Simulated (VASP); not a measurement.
WSe2, 12 atoms in the cell. The cell holds a slab with vacuum, 12 atoms: a = 3.321 Å, b = 3.321 Å, c = 42.647 Å, α = 90.00°, β = 90.00°, γ = 120.00°.  This cell differs from its parent crystal: strain +0.1000 x Voigt [0, 0, 1, 0, 0, 0].

| Property | Result |
| --- | --- |
| Program | VASP 6.6.1 |
| Task | single point |
| Functional | PBE |
| Potentials or basis | VASP PAW PBE potentials, release 64 (W_sv, Se) |
| Cutoff | 520 eV |
| k mesh | 12 × 12 × 1 |
| Occupations | gaussian, width 0.05 eV |
| Spin | no spin polarisation |
| Dipole correction | no |
| Further INCAR settings | ALGO = Normal; EDIFF = 1e-07; NBANDS = 64 |

Potentials or basis: VASP PAW PBE potentials, release 64 (W_sv, Se).

Run with:

```sh
$ cat potpaw_PBE.64/W_sv/POTCAR potpaw_PBE.64/Se/POTCAR > POTCAR
$ mpirun -np 1 vasp_std > vasp.out
```

Hardware: 1 thread of Intel(R) Xeon(R) 6975P-C (Granite Rapids), with other jobs on the host.

Q: How long does it take, and how much memory?

A: Run time: 15 min on 1 thread of Intel(R) Xeon(R) 6975P-C (Granite Rapids) (shared host), peak memory 0.75 GiB. Counts: scf iterations 26, k points 19.
